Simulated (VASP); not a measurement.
# Ge3C3N8 (Pm) in VASP: single point with PBE

Aim: the single point of Ge3C3N8 with PBE.

Everything below comes from runs of VASP 6.6.1. Logs are shortened: lines on timing, memory, paths and dates and some standing lists are left out, and cuts for length are marked.

### 1 The cell of the first run

It takes space group Pm (No. 6, monoclinic). The conventional cell has a = 7.118 Å, b = 2.819 Å, c = 7.342 Å, α = 90.00°, β = 112.09°, γ = 90.00°. Ge (site symmetry m) has 4 N at 1.77 to 1.95 Å within 2.4 Å. Within 2.4 Å of Ge (site symmetry m) lie 4 N at 1.80 to 1.86 Å. Ge (site symmetry m) has 4 N at 1.83 to 1.95 Å within 2.4 Å. Within 1.7 Å of C (site symmetry m) lie 3 N at 1.29 to 1.57 Å. C (site symmetry m) has 4 N at 1.38 to 1.69 Å within 1.8 Å. C (site symmetry m) has 4 N at 1.31 to 1.75 Å within 1.8 Å. N (site symmetry m) has 1 C at 1.43 Å and 1 Ge at 1.90 Å within 1.9 Å. Within 1.8 Å of N (site symmetry m) lie 1 C at 1.31 Å.

### 2 Single point, PBE

The input, INCAR:

```
SYSTEM = Ge3C3N8
  PREC = Accurate
  ENCUT = 520
  EDIFF = 1E-7
  ISMEAR = -1
  SIGMA = 0.02
  LREAL = .FALSE.
  LASPH = .TRUE.
  NELM = 100
  ALGO = Normal
  ISIF = 2
  LWAVE = .FALSE.
  LCHARG = .FALSE.
  GGA = PE
  NBANDS = 60
```

The input, KPOINTS:

```
Automatic mesh
0
G
  4 8 4
  0 0 0
```

The input, POSCAR:

```
Ge3C3N8
1.0
    7.3203121150      0.0000000000      0.5617258821
    0.0000000000      2.8187934393      0.0000000000
   -3.1736871686      0.0000000000      6.3712428224
Ge C N
3 3 8
Direct
    0.6022088062      0.5000000000      0.8081695231
    0.7634660849      0.0000000000      0.2450454049
    0.1809009979      0.5000000000      0.3622238886
    0.9081857579      0.0000000000      0.7191729953
    0.2300166530      0.5000000000      0.7933913965
    0.3743896488      0.0000000000      0.1520501921
    0.3277852238      0.5000000000      0.6536666525
    0.5451323036      0.0000000000      0.3035992180
    0.8067223119      0.5000000000      0.6962679994
    0.6945953564      0.0000000000      0.9658887952
    0.0923484190      0.0000000000      0.7469067887
    0.9263698307      0.5000000000      0.3477325349
    0.2044327222      0.0000000000      0.2084835294
    0.3434458838      0.5000000000     -0.0025989187
```

Potentials or basis: VASP PAW PBE potentials, release 64 (Ge_d, C, N).

Run with:

```bash
> cat potpaw_PBE.64/Ge_d/POTCAR potpaw_PBE.64/C/POTCAR potpaw_PBE.64/N/POTCAR > POTCAR
> mpirun -np 1 vasp_std > vasp.out
```

OUTCAR:

```text
SYSTEM = Ge3C3N8
   PREC = Accurate
   ENCUT = 520
   EDIFF = 1E-7
   ISMEAR = -1
   LREAL = .FALSE.
   LASPH = .TRUE.
   NELM = 100
   ISIF = 2
   GGA = PE

 ion  position               nearest neighbor table
   1  0.602  0.500  0.808-  10 1.77  10 1.77   7 1.90   9 1.95
   2  0.763  0.000  0.245-   8 1.80  12 1.81  12 1.81  10 1.86
   3  0.181  0.500  0.362-  13 1.83  13 1.83  12 1.83   7 1.95
   4  0.908  0.000  0.719-  11 1.29   9 1.57   9 1.57
   5  0.230  0.500  0.793-  14 1.38   7 1.43  11 1.69  11 1.69
   6  0.374  0.000  0.152-   8 1.31  13 1.45  14 1.75  14 1.75
   7  0.328  0.500  0.654-   5 1.43   1 1.90   3 1.95
   8  0.545  0.000  0.304-   6 1.31   2 1.80
   9  0.807  0.500  0.696-   4 1.57   4 1.57   1 1.95
  10  0.695  0.000  0.966-   1 1.77   1 1.77   2 1.86
  11  0.092  0.000  0.747-   4 1.29   5 1.69   5 1.69
  12  0.926  0.500  0.348-   2 1.81   2 1.81   3 1.83
  13  0.204  0.000  0.208-   6 1.45   3 1.83   3 1.83
  14  0.343  0.500  0.997-   5 1.38   6 1.75   6 1.75

  LATTYP: Found a simple monoclinic cell.
 ALAT       =     7.1179368743
 B/A-ratio  =     0.3960127055
 C/A-ratio  =     1.0314551387
 COS(beta)  =    -0.3760806977

  Lattice vectors:

 A1 = (  -3.1736871686,   0.0000000000,   6.3712428224)
 A2 = (   0.0000000000,  -2.8187934393,   0.0000000000)
 A3 = (   7.3203121150,   0.0000000000,   0.5617258821)

Analysis of symmetry for initial positions (statically):
=====================================================================
 Subroutine PRICEL returns:
 Original cell was already a primitive cell.

 Routine SETGRP: Setting up the symmetry group for a
 simple monoclinic supercell.

 Subroutine GETGRP returns: Found  2 space group operations
 (whereof  2 operations were pure point group operations)
 out of a pool of  4 trial point group operations.

The static configuration has the point symmetry C_1h.

Analysis of symmetry for dynamics (positions and initial velocities):
=====================================================================
 Subroutine PRICEL returns:
 Original cell was already a primitive cell.

 Routine SETGRP: Setting up the symmetry group for a
 simple monoclinic supercell.

 Subroutine GETGRP returns: Found  2 space group operations
 (whereof  2 operations were pure point group operations)
 out of a pool of  4 trial point group operations.

The dynamic configuration has the point symmetry C_1h.

 Subroutine INISYM returns: Found  2 space group operations
 (whereof  2 operations are pure point group operations),
 and found     1 'primitive' translations

----------------------------------------------------------------------------------------

                                     Primitive cell

  volume of cell :     136.4923

  direct lattice vectors                    reciprocal lattice vectors
     7.320312115  0.000000000  0.561725882     0.131576820  0.000000000  0.065541948
     0.000000000  2.818793439  0.000000000     0.000000000  0.354761717  0.000000000
    -3.173687169  0.000000000  6.371242822    -0.011600579  0.000000000  0.151176688

  length of vectors
     7.341832566  2.818793439  7.117936874     0.146997301  0.354761717  0.151621122

  position of ions in fractional coordinates (direct lattice)
     0.602208806  0.500000000  0.808169523
     0.763466085  0.000000000  0.245045405
     0.180900998  0.500000000  0.362223889
     0.908185758  0.000000000  0.719172995
     0.230016653  0.500000000  0.793391396
     0.374389649  0.000000000  0.152050192
     0.327785224  0.500000000  0.653666653
     0.545132304  0.000000000  0.303599218
     0.806722312  0.500000000  0.696267999
     0.694595356  0.000000000  0.965888795
     0.092348419  0.000000000  0.746906789
     0.926369831  0.500000000  0.347732535
     0.204432722  0.000000000  0.208483529
     0.343445884  0.500000000  0.997401081

  ion indices of the primitive-cell ions
   primitive index   ion index
                 1           1
                 2           2
                 3           3
                 4           4
                 5           5
                 6           6
                 7           7
                 8           8
                 9           9
                10          10
                11          11
                12          12
                13          13
                14          14

----------------------------------------------------------------------------------------

 KPOINTS: Automatic mesh

Automatic generation of k-mesh.
 Grid dimensions read from file:
 generate k-points for:    4    8    4

 Generating k-lattice:

  Cartesian coordinates                     Fractional coordinates (reciprocal lattice)
     0.032894205  0.000000000  0.016385487     0.250000000  0.000000000  0.000000000
     0.000000000  0.044345215  0.000000000     0.000000000  0.125000000  0.000000000
    -0.002900145  0.000000000  0.037794172    -0.000000000  0.000000000  0.250000000

  Length of vectors
     0.036749325  0.044345215  0.037905280

  Shift w.r.t. Gamma in fractional coordinates (k-lattice)
     0.000000000  0.000000000  0.000000000

 Subroutine IBZKPT returns following result:
 ===========================================

 Found     50 irreducible k-points:

 Following reciprocal coordinates:
            Coordinates               Weight
  0.000000  0.000000  0.000000      1.000000
  0.250000  0.000000  0.000000      2.000000
  0.500000  0.000000  0.000000      1.000000
  0.000000  0.125000  0.000000      2.000000
  0.250000  0.125000  0.000000      4.000000
  0.500000  0.125000  0.000000      2.000000
[... 16 lines left out ...]
 -0.250000  0.125000  0.250000      4.000000
  0.000000  0.250000  0.250000      4.000000
 [... further k-points ...]
   k-points           NKPTS =     50   k-points in BZ     NKDIM =     50   number of bands    NBANDS=     60
   number of dos      NEDOS =    301   number of ions     NIONS =     14
   total plane-waves  NPLWV =  72576
   dimension x,y,z NGX =    56 NGY =   24 NGZ =   54
   dimension x,y,z NGXF=   112 NGYF=   48 NGZF=  108
   ions per type =               3   3   8
   NGX,Y,Z   is equivalent  to a cutoff of  12.68, 14.15, 12.61 a.u.
   NGXF,Y,Z  is equivalent  to a cutoff of  25.36, 28.31, 25.22 a.u.
 SYSTEM =  Ge3C3N8
   PREC   = accura    normal or accurate (medium, high low for compatibility)
   ISTART =      0    job   : 0-new  1-cont  2-samecut
   ICHARG =      2    charge: 1-file 2-atom 10-const
   ISPIN  =      1    spin polarized calculation?
   LNONCOLLINEAR =      F non collinear calculations
   LSORBIT =      F    spin-orbit coupling
   LASPH  =      T    aspherical Exc in radial PAW
   ENCUT  =  520.0 eV  38.22 Ry    6.18 a.u.  13.65  5.24 13.23*2*pi/ulx,y,z
   NELM   =    100;   NELMIN=  2; NELMDL= -5     # of ELM steps
   EDIFF  = 0.1E-06   stopping-criterion for ELM
   LREAL  =      F    real-space projection
   EDIFFG = 0.1E-05   stopping-criterion for IOM
   NSW    =      0    number of steps for IOM
   IBRION =     -1    ionic relax: 0-MD 1-quasi-New 2-CG
   NFREE  =      0    steps in history (QN), initial steepest desc. (CG)
   ISIF   =      2    stress and relaxation
   ISYM   =      2    0-nonsym 1-usesym 2-fastsym
   POTIM  = 0.5000    time-step for ionic-motion
   TEBEG  =    0.0;   TEEND  =   0.0 temperature during run
   PSTRESS=    0.0 pullay stress
   NELECT =      94.0000    total number of electrons
   NUPDOWN=      -1.0000    fix difference up-down
   EMIN   =  10.00;   EMAX   =-10.00  energy-range for DOS
   EFERMI =   0.00;   METHOD = LEGACY
   ISMEAR =    -1;   SIGMA  =   0.02  broadening in eV -4-tet -1-fermi 0-gaus
   EFERMI_NEDOS =   21; number of points for ismear=-14 and -15
   IALGO  =     38    algorithm
   IMIX   =      4    mixing-type and parameters
     AMIX     =   0.40;   BMIX     =  1.00
     AMIX_MAG =   1.60;   BMIX_MAG =  1.00
  volume/ion in A,a.u.               =       9.75        65.79
  Fermi-wavevector in a.u.,A,eV,Ry     =   1.445711  2.731997 28.437263  2.090080
  Thomas-Fermi vector in A             =   2.563862
   LORBIT       =      0    0 simple, 1 ext, 2 COOP (PROOUT), +10 PAW based schemes
   GGA     = PE    functional components
   LHFCALC =     F    Hartree Fock is set to
   AEXX    =    0.0000 exact exchange contribution
   IVDW    =     0    specifies the selected vdW correction
   LEPSILON=     F    determine dielectric tensor
   LRPA    =     F    only Hartree local field effects (RPA)
 non-spin polarized calculation
  energy-cutoff  :      520.00
  volume of cell :      136.49
 maximum number of plane-waves:      3700
 NGX is ok and might be reduce to    56
   NGX = 27   NGY = 11   NGZ = 27

 number of electron      93.9999985 magnetization

 Free energy of the ion-electron system (eV)
  ---------------------------------------------------
  ext. energy  EPLUGINS =         0.00000000
  ---------------------------------------------------
  free energy    TOTEN  =       -99.34071351 eV

  energy without entropy =      -99.33754734  energy(sigma->0) =      -99.33913043

 E-fermi :   6.4936     XC(G=0): -11.3088

 val. band max:        6.4843407279   @ k =   0.5000   0.0000   0.5000
 cond. band min:       6.4939323838   @ k =   0.5000   0.0000   0.0000
 fundamental gap:      0.0095916559
 Fermi energy:         6.4936488923

 k-point     1 :       0.0000    0.0000    0.0000
  band No.  band energies     occupation
      1     -19.4452      2.00000
      2     -19.4314      2.00000
      3     -19.2574      2.00000
      4     -19.2537      2.00000
      5     -19.2411      2.00000
      6     -19.2000      2.00000
[... 51 lines left out ...]
     58      12.5207      0.00000
     59      13.2595      0.00000

 k-point     2 :       0.2500    0.0000    0.0000
  band No.  band energies     occupation
      1     -19.4451      2.00000
      2     -19.4314      2.00000
      3     -19.2574      2.00000
      4     -19.2536      2.00000
      5     -19.2411      2.00000
      6     -19.1999      2.00000
[... 51 lines left out ...]
     58      12.9320      0.00000
     59      13.1224      0.00000

 k-point     3 :       0.5000    0.0000    0.0000
  band No.  band energies     occupation
      1     -19.4450      2.00000
      2     -19.4314      2.00000
      3     -19.2574      2.00000
      4     -19.2534      2.00000
      5     -19.2411      2.00000
      6     -19.1998      2.00000
[... 1238 lines left out ...]
      5     -19.2467      2.00000
      6     -19.1975      2.00000
[... 51 lines left out ...]
     58      12.8913      0.00000
     59      13.0258      0.00000

 k-point    24 :       0.0000    0.2500    0.2500
  band No.  band energies     occupation
      1     -19.3865      2.00000
      2     -19.3826      2.00000
      3     -19.2926      2.00000
      4     -19.2763      2.00000
      5     -19.2348      2.00000
      6     -19.2099      2.00000
[... 51 lines left out ...]
     58      12.8453      0.00000
     59      13.3123      0.00000

 [... further k-points ...]

 [bands above 59 left out]

------------------------ aborting loop because EDIFF is reached ----------------------------------------

  FORCE on cell =-STRESS in cart. coord.  units (eV):
  Direction    XX          YY          ZZ          XY          YZ          ZX
  --------------------------------------------------------------------------------------
  -------------------------------------------------------------------------------------
  Total       -0.0627907     -0.3798147     -0.2602494      0.0000000      0.0000000      0.0060904
  in kB       -0.7370517     -4.4583513     -3.0548669      0.0000000      0.0000000      0.0714903
  external PRESSURE =      -2.7500900 kB  Pullay stress =       0.0000000 kB

 VOLUME and BASIS-vectors are now :
 -----------------------------------------------------------------------------
  energy-cutoff  :      520.00
  volume of cell :      136.49
      direct lattice vectors                 reciprocal lattice vectors
     7.320312115  0.000000000  0.561725882     0.131576820  0.000000000  0.065541948
     0.000000000  2.818793439  0.000000000     0.000000000  0.354761717  0.000000000
    -3.173687169  0.000000000  6.371242822    -0.011600579  0.000000000  0.151176688

 POSITION                                       TOTAL-FORCE (eV/Angst)
 -----------------------------------------------------------------------------------
      1.84348      1.40940      5.48732         0.021319      0.000000      0.070145
      4.81111      0.00000      1.99010         0.014488      0.000000      0.022624
      0.17467      1.40940      2.40943        -0.013165      0.000000     -0.046483
      4.36577      0.00000      5.09218        -0.086305      0.000000     -0.032529
     -0.83418      1.40940      5.18410        -0.057662      0.000000     -0.021852
      2.25809      0.00000      1.17905         0.000916      0.000000     -0.068910
      0.32496      1.40940      4.34879         0.063711      0.000000     -0.041889
      3.02701      0.00000      2.24052         0.103496      0.000000      0.048101
      3.69572      1.40940      4.88925        -0.016706      0.000000      0.007512
      2.01923      0.00000      6.54408        -0.030208      0.000000     -0.049331
     -1.69443      0.00000      4.81060         0.089802      0.000000      0.025198
      5.67772      1.40940      2.73585        -0.007134      0.000000     -0.034675
      0.83485      0.00000      1.44313        -0.071636      0.000000      0.063492
     -0.65131      1.40940      6.54761        -0.010915      0.000000      0.058596
 -----------------------------------------------------------------------------------
    total drift:                               -0.001450      0.000000     -0.002113

  FREE ENERGIE OF THE ION-ELECTRON SYSTEM (eV)
  ---------------------------------------------------
  free  energy   TOTEN  =       -99.3407135082 eV

  energy  without entropy=      -99.3375473435  energy(sigma->0) =      -99.33913043
```

Wall time 10 min (1 thread of Intel Xeon Platinum 8488C (Sapphire Rapids), shared host); peak memory 0.45 GiB.

Results:

```
Free energy            : -99.3407 eV
Pressure               : -0.3 GPa
Largest force          : 0.114 eV/Å
Band gap on the k mesh : 0.01 eV, indirect (least direct gap 0.04 eV)
```

Forces in eV/Å, atoms in the order of the input:
```
Ge   0.021  0.000  0.070
Ge   0.014  0.000  0.023
Ge  -0.013  0.000 -0.046
C   -0.086  0.000 -0.033
C   -0.058  0.000 -0.022
C    0.001  0.000 -0.069
N    0.064  0.000 -0.042
N    0.103  0.000  0.048
N   -0.017  0.000  0.008
N   -0.030  0.000 -0.049
N    0.090  0.000  0.025
N   -0.007  0.000 -0.035
N   -0.072  0.000  0.063
N   -0.011  0.000  0.059
```

Stress tensor (GPa, compression positive):
```
-0.07  0.00  0.01
 0.00 -0.45  0.00
 0.01  0.00 -0.31
```

Levels at points of the mesh, in eV from the valence-band top:
```csv
k point,band 43,band 44,band 45,band 46,band 47,band 48,band 49,band 50,band 51,band 52
"(0.00, 0.00, 0.00)",-2.20,-1.69,-1.46,-1.35,-0.02,0.06,0.90,1.72,2.63,3.20
"(0.50, 0.00, 0.00)",-2.28,-1.74,-1.41,-1.36,-0.04,0.01,1.11,2.20,2.37,3.27
"(0.00, 0.50, 0.00)",-2.64,-2.45,-2.20,-1.91,-1.55,0.83,2.17,2.68,3.12,3.42
"(0.50, 0.50, 0.00)",-2.72,-2.21,-2.20,-2.10,-1.38,0.53,2.00,2.41,3.39,3.41
"(0.00, 0.00, 0.50)",-2.36,-1.85,-1.43,-1.28,-0.10,0.12,1.06,2.59,2.87,3.17
"(0.50, 0.00, 0.50)",-2.33,-2.00,-1.69,-1.28,0.00,0.04,1.46,1.93,2.86,3.16
"(0.00, 0.50, 0.50)",-2.48,-2.42,-2.05,-1.70,-1.48,0.80,2.04,3.12,3.30,3.52
"(0.50, 0.50, 0.50)",-2.68,-2.50,-2.42,-1.52,-1.45,0.86,2.37,2.74,2.90,3.45
```

A k mesh can miss the band edges.
